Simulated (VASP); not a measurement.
# ZnCd3Se2S2 (Pmn2_1) in VASP: notebook

Runs on ZnCd3Se2S2. Level: PBE. Tasks: relaxation of shape and atoms at fixed volume, relaxation of cell and atoms, single point.

Everything below comes from runs of VASP 6.6.1. Logs are shortened: lines on timing, memory, paths and dates and some standing lists are left out, and cuts for length are marked.

### Step 1. The cell of the first run

The structure is orthorhombic, space group Pmn2_1 (No. 31). Conventional cell: a = 8.161 Å, b = 7.043 Å, c = 6.635 Å, α = 90.00°, β = 90.00°, γ = 90.00°. Zn (site symmetry m) has 2 S at 2.29 Å and 2 Se at 2.41 Å within 3.0 Å. Cd (site symmetry 1) has 2 S at 2.49 Å and 2 Se at 2.59 to 2.60 Å within 3.3 Å. Within 3.3 Å of Cd (site symmetry m) lie 2 S at 2.49 to 2.50 Å and 2 Se at 2.59 Å. Within 3.2 Å of Se (site symmetry 1) lie 1 Zn at 2.41 Å and 3 Cd at 2.59 to 2.60 Å. S (site symmetry m) has 1 Zn at 2.29 Å and 3 Cd at 2.49 Å within 3.0 Å. S (site symmetry m) has 1 Zn at 2.29 Å and 3 Cd at 2.49 to 2.50 Å within 3.0 Å.

### Step 2. Relaxation of shape and atoms at fixed volume, PBE (23.84 Å³/atom)

INCAR

```
ALGO = Normal
EDIFF = 1E-6
EDIFFG = -0.01
ENCUT = 600
GGA = PE
IBRION = 2
ISIF = 4
ISMEAR = 0
LASPH = T
LCHARG = F
LREAL = Auto
LUSENCCL = F
LWAVE = F
NELM = 60
NSW = 50
PREC = Accurate
SIGMA = 0.02
```

KPOINTS

```
k-points
0
Gamma
  4 4 4
```

POSCAR

```
ZnCd3Se2S2
1.0
    8.1612857414      0.0000000000      0.0000000000
    0.0000000000      7.0430683030      0.0000000000
    0.0000000000      0.0000000000      6.6350822330
Zn Cd Se S
2 6 4 4
Direct
    0.5000000000      0.1584100366      0.5085298370
    0.0000000000      0.8415899634      0.0085298370
    0.2513681149      0.6775728969      0.4916716488
    0.7486318851      0.6775728969      0.4916716488
    0.0000000000      0.1532167218      0.5061527163
    0.5000000000      0.8467832782      0.0061527163
    0.2486318851      0.3224271031      0.9916716488
    0.7513681149      0.3224271031      0.9916716488
    0.7373243969      0.3241898486      0.3828786602
    0.2626756031      0.3241898486      0.3828786602
    0.2373243969      0.6758101514      0.8828786602
    0.7626756031      0.6758101514      0.8828786602
    0.0000000000      0.8301242065      0.3534853446
    0.5000000000      0.8558677783      0.3827314841
    0.5000000000      0.1698757935      0.8534853446
    0.0000000000      0.1441322217      0.8827314841
```

Potentials or basis: VASP PAW PBE potentials, release 64 (Zn, Cd, Se, S).

The run is started by

```sh
> cat potpaw_PBE.64/Zn/POTCAR potpaw_PBE.64/Cd/POTCAR potpaw_PBE.64/Se/POTCAR potpaw_PBE.64/S/POTCAR > POTCAR
> mpirun -np 1 vasp_std > vasp.out
```

OUTCAR:

```text
EDIFF = 1E-6
   EDIFFG = -0.01
   ENCUT = 600
   GGA = PE
   IBRION = 2
   ISIF = 4
   ISMEAR = 0
   LASPH = T
   LREAL = Auto
   NELM = 60
   NSW = 50
   PREC = Accurate

 ion  position               nearest neighbor table
   1  0.500  0.158  0.509-  14 2.29  15 2.29   9 2.41  10 2.41
   2  0.000  0.842  0.009-  16 2.29  13 2.29  11 2.41  12 2.41
   3  0.251  0.678  0.492-  13 2.49  14 2.49  10 2.59  11 2.60
   4  0.749  0.678  0.492-  13 2.49  14 2.49   9 2.59  12 2.60
   5  0.000  0.153  0.506-  13 2.49  16 2.50   9 2.59  10 2.59
   6  0.500  0.847  0.006-  15 2.49  14 2.50  11 2.59  12 2.59
[... 8 lines left out ...]
  15  0.500  0.170  0.853-   1 2.29   7 2.49   8 2.49   6 2.49
  16  0.000  0.144  0.883-   2 2.29   7 2.49   8 2.49   5 2.50

  LATTYP: Found a simple orthorhombic cell.
 ALAT       =     6.6350822330
 B/A-ratio  =     1.0614892259
 C/A-ratio  =     1.2300202853

  Lattice vectors:

 A1 = (   0.0000000000,   0.0000000000,  -6.6350822330)
 A2 = (   0.0000000000,   7.0430683030,   0.0000000000)
 A3 = (   8.1612857414,   0.0000000000,   0.0000000000)

Analysis of symmetry for initial positions (statically):
=====================================================================
 Subroutine PRICEL returns:
 Original cell was already a primitive cell.

 Routine SETGRP: Setting up the symmetry group for a
 simple orthorhombic supercell.

 Subroutine GETGRP returns: Found  4 space group operations
 (whereof  2 operations were pure point group operations)
 out of a pool of  8 trial point group operations.

The static configuration has the point symmetry C_1h.
 The point group associated with its full space group is C_2v.

Analysis of symmetry for dynamics (positions and initial velocities):
=====================================================================
 Subroutine PRICEL returns:
 Original cell was already a primitive cell.

 Routine SETGRP: Setting up the symmetry group for a
 simple orthorhombic supercell.

 Subroutine GETGRP returns: Found  4 space group operations
 (whereof  2 operations were pure point group operations)
 out of a pool of  8 trial point group operations.

The dynamic configuration has the point symmetry C_1h.
 The point group associated with its full space group is C_2v.

 Subroutine INISYM returns: Found  4 space group operations
 (whereof  2 operations are pure point group operations),
 and found     1 'primitive' translations

----------------------------------------------------------------------------------------

                                     Primitive cell

[... 130 lines left out ...]
   NUPDOWN=      -1.0000    fix difference up-down
   EMIN   =  10.00;   EMAX   =-10.00  energy-range for DOS
   EFERMI =   0.00;   METHOD = LEGACY
   ISMEAR =     0;   SIGMA  =   0.02  broadening in eV -4-tet -1-fermi 0-gaus
   EFERMI_NEDOS =   21; number of points for ismear=-14 and -15
   IALGO  =     38    algorithm
   IMIX   =      4    mixing-type and parameters
     AMIX     =   0.40;   BMIX     =  1.00
     AMIX_MAG =   1.60;   BMIX_MAG =  1.00
  volume/ion in A,a.u.               =      23.84       160.86
  Fermi-wavevector in a.u.,A,eV,Ry     =   1.183242  2.236002 19.048979  1.400060
  Thomas-Fermi vector in A             =   2.319480
   LORBIT       =      0    0 simple, 1 ext, 2 COOP (PROOUT), +10 PAW based schemes
   GGA     = PE    functional components
   LHFCALC =     F    Hartree Fock is set to
   AEXX    =    0.0000 exact exchange contribution
   IVDW    =     0    specifies the selected vdW correction
   LEPSILON=     F    determine dielectric tensor
   LRPA    =     F    only Hartree local field effects (RPA)
 conjugate gradient relaxation of ions
 non-spin polarized calculation
 Gauss-broadening in eV      SIGMA  =   0.02
  energy-cutoff  :      600.00
  volume of cell :      381.39
 maximum number of plane-waves:     12780
 NGX is ok and might be reduce to    70

--------------------------------------- Ionic step        1  -------------------------------------------

 number of electron     144.0000024 magnetization

 Free energy of the ion-electron system (eV)
  ---------------------------------------------------
  ext. energy  EPLUGINS =         0.00000000
  ---------------------------------------------------
  free energy    TOTEN  =       -47.00493855 eV

  energy without entropy =      -47.00493855  energy(sigma->0) =      -47.00493855

------------------------ aborting loop because EDIFF is reached ----------------------------------------

  FORCE on cell =-STRESS in cart. coord.  units (eV):
  Direction    XX          YY          ZZ          XY          YZ          ZX
  --------------------------------------------------------------------------------------
  -------------------------------------------------------------------------------------
  Total       15.2148936     15.2141504     15.3094843      0.0000000      0.0000000      0.0000000
  in kB       63.9164591     63.9133372     64.3138267      0.0000000      0.0000000      0.0000000
  external PRESSURE =      64.0478743 kB  Pullay stress =       0.0000000 kB
[... 87 lines left out ...]
--------------------------------------- Ionic step        3  -------------------------------------------

 number of electron     144.0000027 magnetization

 Free energy of the ion-electron system (eV)
  ---------------------------------------------------
  ext. energy  EPLUGINS =         0.00000000
  ---------------------------------------------------
  free energy    TOTEN  =       -47.00539357 eV

  energy without entropy =      -47.00539357  energy(sigma->0) =      -47.00539357

 E-fermi :   1.8496     XC(G=0):  -9.3636

 val. band max:        1.7612261473   @ k =   0.0000   0.0000   0.0000
 cond. band min:       2.9462225185   @ k =   0.0000   0.0000   0.0000
 fundamental gap:      1.1849963712
 Fermi energy:         1.8496092225

 k-point     1 :       0.0000    0.0000    0.0000
  band No.  band energies     occupation
      1     -11.2593      2.00000
      2     -10.8288      2.00000
      3     -10.6591      2.00000
      4     -10.6186      2.00000
      5     -10.6154      2.00000
      6     -10.5214      2.00000
[... 2077 lines left out ...]
     83       7.1268      0.00000
     84       7.1268      0.00000

 [... further k-points ...]

 [bands above 84 left out]

------------------------ aborting loop because EDIFF is reached ----------------------------------------

  FORCE on cell =-STRESS in cart. coord.  units (eV):
  Direction    XX          YY          ZZ          XY          YZ          ZX
  --------------------------------------------------------------------------------------
  -------------------------------------------------------------------------------------
  Total       15.2561396     15.1997773     15.3243471      0.0000000      0.0000000      0.0000000
  in kB       64.0897302     63.8529569     64.3762638      0.0000000      0.0000000      0.0000000
  external PRESSURE =      64.1063170 kB  Pullay stress =       0.0000000 kB
[... 31 lines left out ...]
  FREE ENERGIE OF THE ION-ELECTRON SYSTEM (eV)
  ---------------------------------------------------
  free  energy   TOTEN  =       -47.0053935713 eV

  energy  without entropy=      -47.0053935713  energy(sigma->0) =      -47.00539357

 reached required accuracy - stopping structural energy minimisation
```

It took 8.3 min on 1 × NVIDIA H100 80GB with 1 thread of Intel Xeon Platinum 8481C at 2.70GHz (Sapphire Rapids), shared host; peak memory 1.8 GiB.

What came out:

```yaml
Free_energy: -47.0054 eV
Energy_gained_by_relaxing: 0.0 meV/atom
Ionic_steps: 3
Pressure_after_relaxing: 6.4 GPa
Largest_force_after_relaxing: 0.009 eV/Å
Band_gap_on_the_k_mesh: 1.19 eV
```

Forces in eV/Å, atoms in the order of the input:
```
Zn   0.000  0.000  0.001
Zn   0.000  0.000  0.001
Cd   0.002  0.002  0.006
Cd  -0.002  0.002  0.006
Cd   0.000 -0.003  0.000
Cd   0.000  0.003  0.000
Cd  -0.002 -0.002  0.006
Cd   0.002 -0.002  0.006
Se   0.000 -0.001 -0.009
Se   0.000 -0.001 -0.009
Se   0.000  0.001 -0.009
Se   0.000  0.001 -0.009
S    0.000  0.000  0.005
S    0.000  0.005 -0.001
S    0.000  0.000  0.005
S    0.000 -0.005 -0.001
```

Step by step:
| step | energy change (eV) | largest force (eV/Å) | pressure (GPa) | volume (Å³) |
| --- | --- | --- | --- | --- |
| 1 | 0.0000 | 0.0481 | 6.40 | 381.39 |
| 2 | -0.0004 | 0.0197 | 6.41 | 381.39 |
| 3 | -0.0005 | 0.0086 | 6.41 | 381.39 |

Final structure:
```cif
data_structure
_symmetry_space_group_name_H-M 'P 1'
_symmetry_Int_Tables_number 1
_cell_length_a 8.1598
_cell_length_b 7.0418
_cell_length_c 6.6375
_cell_angle_alpha 90.000
_cell_angle_beta 90.000
_cell_angle_gamma 90.000
_cell_volume 381.39
loop_
_atom_site_label
_atom_site_type_symbol
_atom_site_fract_x
_atom_site_fract_y
_atom_site_fract_z
_atom_site_occupancy
Zn1 Zn 0.50000 0.15846 0.50865 1
Zn2 Zn 0.00000 0.84154 0.00865 1
Cd1 Cd 0.25144 0.67755 0.49169 1
Cd2 Cd 0.74856 0.67755 0.49169 1
Cd3 Cd 0.00000 0.15337 0.50640 1
Cd4 Cd 0.50000 0.84663 0.00640 1
Cd5 Cd 0.24856 0.32245 0.99169 1
Cd6 Cd 0.75144 0.32245 0.99169 1
Se1 Se 0.73703 0.32415 0.38295 1
Se2 Se 0.26297 0.32415 0.38295 1
Se3 Se 0.23703 0.67585 0.88295 1
Se4 Se 0.76297 0.67585 0.88295 1
S1 S 0.00000 0.82984 0.35290 1
S2 S 0.50000 0.85613 0.38276 1
S3 S 0.50000 0.17016 0.85290 1
S4 S 0.00000 0.14387 0.88276 1
```

### Step 3. Relaxation of cell and atoms, PBE

This run uses another cell than the first one, of 26.19 Å³/atom.

INCAR

```
SYSTEM = ZnCd3Se2S2
  ALGO = Normal
  EDIFF = 1E-6
  EDIFFG = -0.01
  ENCUT = 600
  GGA = PE
  IBRION = 2
  ISIF = 3
  ISMEAR = 0
  LASPH = .True.
  LCHARG = .False.
  LREAL = Auto
  LUSENCCL = .False.
  LWAVE = .False.
  NELM = 100
  NSW = 100
  PREC = Accurate
  SIGMA = 0.02
```

KPOINTS

```
k-points
0
Gamma
  4 4 4
  0 0 0
```

POSCAR

```
ZnCd3Se2S2
1.0
    8.4440172412      0.0000000000      0.0000000000
    0.0000000000      7.2662741904      0.0000000000
    0.0000000000      0.0000000000      6.8296249263
Zn Cd Se S
2 6 4 4
Direct
    0.5000000000      0.1606673348      0.5062441186
    0.0000000000      0.8393326652      0.0062441186
    0.2510019844      0.6785769664      0.4914100579
    0.7489980156      0.6785769664      0.4914100579
    0.0000000000      0.1517888447      0.5068927728
    0.5000000000      0.8482111553      0.0068927728
    0.2489980156      0.3214230336      0.9914100579
    0.7510019844      0.3214230336      0.9914100579
    0.7384351288      0.3241335538      0.3835578891
    0.2615648712      0.3241335538      0.3835578891
    0.2384351288      0.6758664462      0.8835578891
    0.7615648712      0.6758664462      0.8835578891
    0.0000000000      0.8302355505      0.3530020217
    0.5000000000      0.8561468351      0.3839251929
    0.5000000000      0.1697644495      0.8530020217
    0.0000000000      0.1438531649      0.8839251929
```

Potentials or basis: VASP PAW PBE potentials, release 64 (Zn, Cd, Se, S).

The run is started by

```sh
> cat potpaw_PBE.64/Zn/POTCAR potpaw_PBE.64/Cd/POTCAR potpaw_PBE.64/Se/POTCAR potpaw_PBE.64/S/POTCAR > POTCAR
> mpirun -np 1 vasp_std > vasp.out
```

Run time: 31 min. Hardware: 1 × NVIDIA H100 80GB with 1 thread of Intel Xeon Platinum 8481C at 2.70GHz (Sapphire Rapids), shared host; peak memory 1.9 GiB.

It converged, with:

```
Free energy                           : -47.7376 eV
Relaxed volume                        : 26.31 Å³/atom
Relaxed cell                          : a = 8.430 Å, b = 7.284 Å, c = 6.855 Å, α = 90.00°, β = 90.00°, γ = 90.00°
Space group after relaxing (to 0.1 Å) : Pmn2_1 (No. 31)
Energy gained by relaxing             : 0.2 meV/atom
Ionic steps                           : 12
Pressure after relaxing               : 0.0 GPa
Largest force after relaxing          : 0.007 eV/Å
Band gap on the k mesh                : 0.92 eV
```

Forces in eV/Å, atoms in the order of the input:
```
Zn   0.000 -0.005  0.003
Zn   0.000  0.005  0.003
Cd  -0.001  0.000 -0.001
Cd   0.001  0.000 -0.001
Cd   0.000  0.006 -0.001
Cd   0.000 -0.006 -0.001
Cd   0.001  0.000 -0.001
Cd  -0.001  0.000 -0.001
Se  -0.003 -0.002  0.000
Se   0.003 -0.002  0.000
Se  -0.003  0.002  0.000
Se   0.003  0.002  0.000
S    0.000 -0.001 -0.003
S    0.000  0.000  0.002
S    0.000  0.001 -0.003
S    0.000  0.000  0.002
```

The path:
```
step  energy change (eV)  largest force (eV/Å)  pressure (GPa)  volume (Å³)
   1              0.0000                0.0520            0.25       419.04
   2             -0.0019                0.0449           -0.07       421.48
   3             -0.0019                0.0462           -0.03       421.19
   4             -0.0019                0.0460           -0.04       421.26
   5             -0.0024                0.0362           -0.03       421.20
   6             -0.0032                0.0231           -0.01       421.00
   7             -0.0033                0.0287            0.00       420.95
   8             -0.0035                0.0175            0.01       420.89
   9             -0.0036                0.0150            0.01       420.87
  10             -0.0037                0.0105           -0.01       421.01
  11             -0.0037                0.0104           -0.01       421.04
  12             -0.0038                0.0066            0.02       420.88
```

Final structure:
```
Zn Cd Se S
1.0
     8.43019    0.00000    0.00000
     0.00000    7.28358    0.00000
     0.00000    0.00000    6.85452
Zn Cd Se S
2 6 4 4
Direct
  0.50000 0.15870 0.50826
  0.00000 0.84130 0.00826
  0.25122 0.67777 0.49179
  0.74878 0.67777 0.49179
  0.00000 0.15273 0.50598
  0.50000 0.84727 0.00598
  0.24878 0.32223 0.99179
  0.75122 0.32223 0.99179
  0.73760 0.32427 0.38305
  0.26240 0.32427 0.38305
  0.23760 0.67573 0.88305
  0.76240 0.67573 0.88305
  0.00000 0.83069 0.35327
  0.50000 0.85637 0.38279
  0.50000 0.16931 0.85327
  0.00000 0.14363 0.88279
```

Levels at points of the mesh, in eV from the valence-band top:
```
           k point  band 68  band 69  band 70  band 71  band 72  band 73  band 74  band 75  band 76  band 77
(0.00, 0.00, 0.00)    -0.75    -0.56    -0.10    -0.04     0.00     0.92     2.38     3.39     3.46     4.06
(0.50, 0.00, 0.00)    -1.21    -0.43    -0.43    -0.38    -0.38     2.59     2.59     3.64     3.64     4.42
(0.00, 0.50, 0.00)    -0.63    -0.60    -0.46    -0.45    -0.27     2.69     2.80     3.28     3.36     3.38
(0.50, 0.50, 0.00)    -0.83    -0.76    -0.76    -0.69    -0.69     3.23     3.23     3.49     3.49     3.95
(0.00, 0.00, 0.50)    -0.90    -0.41    -0.41    -0.36    -0.36     2.58     2.58     3.13     3.13     3.89
(0.50, 0.00, 0.50)    -1.02    -0.85    -0.85    -0.79    -0.79     3.47     3.47     3.71     3.71     3.90
(0.00, 0.50, 0.50)    -1.13    -1.00    -1.00    -0.67    -0.67     3.11     3.11     3.14     3.14     3.51
(0.50, 0.50, 0.50)    -1.17    -1.06    -1.06    -1.02    -1.02     3.52     3.52     3.69     3.69     3.76
```

### Step 4. Single point, PBE (23.84 Å³/atom)

INCAR

```
SYSTEM = ZnCd3Se2S2
PREC = Accurate ; ENCUT = 520
EDIFF = 1E-7 ; ISMEAR = 0
SIGMA = 0.02 ; LREAL = Auto
LASPH = .True. ; NELM = 60
ALGO = Normal ; ISIF = 2
LWAVE = .False. ; LCHARG = .False.
GGA = PE ; NBANDS = 86
```

KPOINTS

```
regular mesh
0
Gamma
  4 4 4
  0 0 0
```

POSCAR

```
ZnCd3Se2S2
1.0
    8.1602293103      0.0000000000      0.0000000000
    0.0000000000      7.0401265470      0.0000000000
    0.0000000000      0.0000000000      6.6387140820
Zn Cd Se S
2 6 4 4
Direct
    0.5000000000      0.1585268818      0.5086405567
    0.0000000000      0.8414731182      0.0086405567
    0.2514748845      0.6775719532      0.4917506317
    0.7485251155      0.6775719532      0.4917506317
    0.0000000000      0.1533064856      0.5063278475
    0.5000000000      0.8466935144      0.0063278475
    0.2485251155      0.3224280468      0.9917506317
    0.7514748845      0.3224280468      0.9917506317
    0.7371967567      0.3242626656      0.3827646019
    0.2628032433      0.3242626656      0.3827646019
    0.2371967567      0.6757373344      0.8827646019
    0.7628032433      0.6757373344      0.8827646019
    0.0000000000      0.8298183479      0.3533603339
    0.5000000000      0.8559399076      0.3826407946
    0.5000000000      0.1701816521      0.8533603339
    0.0000000000      0.1440600924      0.8826407946
```

The run is started by

```sh
> cat potpaw_PBE.64/Zn/POTCAR potpaw_PBE.64/Cd/POTCAR potpaw_PBE.64/Se/POTCAR potpaw_PBE.64/S/POTCAR > POTCAR
> mpirun -np 1 vasp_std > vasp.out
```

Wall time 27 min (1 thread of Oxide Virtual Turin-like, shared host); peak memory 0.73 GiB.

Results (log left out):

| Quantity | Value |
| --- | --- |
| Free energy | -47.0086 eV |
| Pressure | 6.5 GPa |
| Largest force | 0.034 eV/Å |
| Band gap on the k mesh | 1.19 eV |

Forces in eV/Å, atoms in the order of the input:
```
Zn   0.000 -0.002  0.011
Zn   0.000  0.002  0.011
Cd   0.003 -0.001  0.004
Cd  -0.003 -0.001  0.004
Cd   0.000  0.010  0.003
Cd   0.000 -0.010  0.003
Cd  -0.003  0.001  0.004
Cd   0.003  0.001  0.004
Se  -0.014 -0.015  0.004
Se   0.014 -0.015  0.004
Se  -0.014  0.015  0.004
Se   0.014  0.015  0.004
S    0.000 -0.008 -0.033
S    0.000  0.022  0.003
S    0.000  0.008 -0.033
S    0.000 -0.022  0.003
```

Levels at points of the mesh, in eV from the valence-band top:
| k point | band 68 | band 69 | band 70 | band 71 | band 72 | band 73 | band 74 | band 75 | band 76 | band 77 |
| --- | --- | --- | --- | --- | --- | --- | --- | --- | --- | --- |
| (0.00, 0.00, 0.00) | -0.88 | -0.69 | -0.12 | -0.04 | 0.00 | 1.19 | 2.52 | 3.45 | 3.60 | 4.46 |
| (0.50, 0.00, 0.00) | -1.42 | -0.51 | -0.51 | -0.46 | -0.46 | 2.89 | 2.89 | 3.88 | 3.88 | 4.29 |
| (0.00, 0.50, 0.00) | -0.76 | -0.71 | -0.57 | -0.53 | -0.34 | 2.97 | 3.06 | 3.38 | 3.52 | 3.56 |
| (0.50, 0.50, 0.00) | -0.99 | -0.92 | -0.92 | -0.82 | -0.82 | 3.54 | 3.54 | 3.81 | 3.81 | 4.12 |
| (0.00, 0.00, 0.50) | -1.10 | -0.48 | -0.48 | -0.44 | -0.44 | 2.80 | 2.80 | 3.19 | 3.19 | 4.03 |
| (0.50, 0.00, 0.50) | -1.22 | -1.03 | -1.03 | -0.95 | -0.95 | 3.72 | 3.72 | 4.01 | 4.01 | 4.11 |
| (0.00, 0.50, 0.50) | -1.37 | -1.19 | -1.19 | -0.83 | -0.83 | 3.17 | 3.17 | 3.21 | 3.21 | 3.68 |
| (0.50, 0.50, 0.50) | -1.40 | -1.28 | -1.28 | -1.24 | -1.24 | 3.71 | 3.71 | 3.86 | 3.86 | 3.96 |

Caveat: the cell stands under pressure.

### Step 5. Overview

| task | cell | cutoff (eV) | gap on the mesh (eV) | pressure (GPa) | largest force (eV/Å) |
| --- | --- | --- | --- | --- | --- |
| relaxation of shape and atoms at fixed volume | relaxed from a = 8.161, b = 7.043, c = 6.635 Å, 16 atoms, atomic positions A | 600 | 1.19 | 6.4 | 0.01 |
| relaxation of cell and atoms | relaxed from a = 8.444, b = 7.266, c = 6.830 Å, 16 atoms, atomic positions B | 600 | 0.92 | 0.0 | 0.01 |
| single point | a = 8.160, b = 7.040, c = 6.639 Å, 16 atoms, atomic positions C | 520 | 1.19 | 6.5 | 0.03 |

Alike in all rows: level PBE; potentials or basis VASP PAW PBE potentials, release 64 (Zn, Cd, Se, S); no spin polarisation; k mesh 4 × 4 × 4; smearing gaussian 0.02 eV.

Caveats: the cell stands under pressure (at least some runs).

Absolute energies hang on the potentials; compare differences alone.
